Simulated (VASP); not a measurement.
# In2GaN3: single point with r2SCAN

Crystal: In2GaN3.

```
Ga N In
1.0
    -1.66622    1.66622    7.15355
     1.66622   -1.66622    7.15355
     1.66622    1.66622   -7.15355
Ga N In
1 3 2
Direct
  0.00000 0.00000 0.00000
  0.42963 0.92963 0.50000
  0.75000 0.25000 0.50000
  0.07037 0.57037 0.50000
  0.33954 0.33954 0.00000
  0.66046 0.66046 0.00000
```

- Program: VASP 6.6.1
- Task: single point
- Functional: r2SCAN
- Potentials or basis: VASP PAW PBE potentials, release 64 (Ga_d, N, In_d)
- Cutoff: 520 eV
- k mesh: 8 × 8 × 8
- Occupations: fermi-dirac, width 0.02 eV
- Spin: no spin polarisation
- Dipole correction: no
- Further INCAR settings: ALGO = Normal; EDIFF = 1e-06; NBANDS = 36

- Pressure: 11.8 GPa
- Largest force: 0.076 eV/Å
- Band gap on the k mesh: 0.57 eV

Forces in eV/Å, atoms in the order of the input:
```
Ga   0.000  0.000  0.000
N    0.000  0.000  0.076
N    0.000  0.000  0.000
N    0.000  0.000 -0.076
In   0.000  0.000  0.027
In   0.000  0.000 -0.027
```

Stress tensor (GPa, compression positive):
```
11.68  0.00  0.00
 0.00 11.68  0.00
 0.00  0.00 11.92
```

Levels at points of the mesh, in eV from the valence-band top:
```tsv
k point	band 25	band 26	band 27	band 28	band 29	band 30
(0.00, 0.00, 0.00)	-0.31	0.00	0.00	0.57	4.02	4.08
(0.50, 0.00, 0.00)	-1.06	-0.82	-0.75	4.00	5.01	5.43
(0.50, 0.50, 0.00)	-3.34	-2.73	-2.62	3.36	4.97	5.40
(0.50, 0.50, 0.50)	-0.95	-0.56	-0.56	2.50	3.00	3.77
```

It took 24 min on 1 thread of Intel(R) Xeon(R) 6975P-C (Granite Rapids), with other jobs on the host, peak memory 0.55 GiB.

Caveat: the cell stands under pressure; semilocal functionals underestimate gaps, and a narrow one can read as zero; the PAW data sets were made with another functional, which shifts forces and pressure a little; spin-orbit coupling is left out, which moves the levels of the heavy elements. A k mesh can miss the band edges.
